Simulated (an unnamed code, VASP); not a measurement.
# Hg2F3: VASP beside the unnamed code

```
Hg F
1.0
     2.84359    4.92524    0.00000
    -2.84359    4.92524    0.00000
     0.00000   -3.28349    5.01312
Hg F
4 6
Direct
  0.35731 0.35731 0.07193
  0.14269 0.14269 0.42807
  0.64269 0.64269 0.92807
  0.85731 0.85731 0.57193
  0.54800 0.95200 0.75000
  0.25000 0.54800 0.75000
  0.95200 0.25000 0.75000
  0.45200 0.04800 0.25000
  0.75000 0.45200 0.25000
  0.04800 0.75000 0.25000
```

Alike in both runs: task single point; functional r2SCAN; k mesh 5 × 5 × 5; no spin polarisation.

|  | VASP | unnamed code |
| --- | --- | --- |
| version | VASP 6.6.1 | unnamed code |
| potentials or method | VASP PAW PBE potentials, release 64 (Hg, F) | PAW plane waves |
| plane-wave cutoff (eV) | 520 | 500 |
| occupations | fermi-dirac, width 0.1 eV | fermi-dirac |
| valence electrons in the cell | 90 | 122 |

|  | VASP | unnamed code | unnamed code less VASP |
| --- | --- | --- | --- |
| gap on the k mesh at the Fermi level (eV) | none | none | - |
| pressure (GPa) | 28.0 | 26.1 | -1.92 |
| traceless stress, the component that is largest in VASP (GPa) | -3.66 | -3.30 | +0.355 |
| rms of the force components (eV/Å) | 0.196 | 0.193 | -0.0039 |

VASP's potentials were made for PBE, not for r2SCAN. Atom by atom the forces differ by 0.015 eV/Å (rms over components). A gap of «none» marks a metal or a gap that the smearing closes. VASP's potentials hold 90 valence electrons a cell and the unnamed code's 122, so a difference there can come from the potentials and not from the codes.

Neither program's run includes spin-orbit coupling.
